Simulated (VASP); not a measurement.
V, 1 atom in the cell. The structure is cubic, space group Pm-3m (No. 221). Conventional cell: a = 1.894 Å, b = 1.894 Å, c = 1.894 Å, α = 90.00°, β = 90.00°, γ = 90.00°. V (site symmetry m-3m) has 6 V at 1.89 Å within 2.5 Å. This isn't the form of V at room conditions, which is bcc.

```yaml
Program: VASP 6.6.1
Task: relaxation of cell and atoms
Functional: PBE
Potentials_or_basis: VASP PAW PBE potentials, release 64 (V_sv)
Cutoff: 500 eV
k_mesh: 20 × 20 × 20
Occupations: fermi-dirac, width 0.08 eV
Spin: no spin polarisation
Target_pressure: 460 GPa
Dipole_correction: no
Further_INCAR_settings: ALGO = Normal; EDIFF = 1e-07; IBRION = 2; EDIFFG = -0.005; NSW = 32; ISIF = 3
```

Potentials or basis: VASP PAW PBE potentials, release 64 (V_sv).

The run is started by

```sh
$ cat potpaw_PBE.64/V_sv/POTCAR > POTCAR
$ mpirun -np 1 vasp_std > vasp.out
```

Hardware: 1 thread of Intel(R) Xeon(R) Processor (Emerald Rapids), on a shared host.

Estimate the wall time of this run.

Run time: 65 s on 1 thread of Intel(R) Xeon(R) Processor (Emerald Rapids), on a shared host, peak memory 0.14 GiB. Counts: scf iterations 73, k points 286, ion steps 12.
